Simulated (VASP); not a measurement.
Here is a VASP 6.6.1 calculation.

File INCAR:

```
  PREC = Accurate
  ENCUT = 520
  EDIFF = 1E-6
  ISMEAR = 0
  SIGMA = 0.03
  LREAL = F
  LASPH = T
  NELM = 100
  ALGO = Normal
  ISIF = 2
  LWAVE = F
  LCHARG = F
  GGA = PE
  NBANDS = 32
  KPAR = 4
```

The input KPOINTS:

```
Automatic mesh
0
Gamma
  12 12 12
```

POSCAR

```
Bi2Se3
1.0
    2.1844117693      1.1831418122      9.6195397471
   -1.9548358519      1.1909095671      9.5687446006
    0.1215150318     -2.4933710845      9.6090923182
Bi Se
2 3
Direct
    0.4058721261      0.3936196580      0.4024623434
    0.5969379769      0.6010695190      0.6049276641
   -0.0100464037     -0.0060699921      0.0147064621
    0.2197830559      0.2115464624      0.2025284023
    0.7874532449      0.7998343528      0.7753751281
```

Potentials or basis: VASP PAW PBE potentials, release 64 (Bi_d, Se).

Run with:

```bash
$ cat potpaw_PBE.64/Bi_d/POTCAR potpaw_PBE.64/Se/POTCAR > POTCAR
$ mpirun -np 4 vasp_std > vasp.out
```

Q: Estimate the pressure.

A: 0.7 GPa.

Q: Estimate the band gap on the k mesh.

A: 0.26 eV.

Q: What does it give for the largest force?

A: 0.446 eV/Å.

Forces on the atoms (eV/Å):
```
Bi  -0.074  0.100 -0.077
Bi   0.032  0.057 -0.441
Se   0.022  0.251  0.103
Se   0.060 -0.158  0.363
Se  -0.041 -0.250  0.052
```

Caveat: the cell differs from its parent crystal (atoms moved at random and the cell strained at random); spin-orbit coupling is left out, which moves the levels of the heavy elements. A k mesh can miss the band edges.

The PBE single point behind this (5 atoms in its input) took 46 min of wall time on 4 MPI ranks of Intel Xeon 6975P-C (Granite Rapids). The host was shared with other jobs.
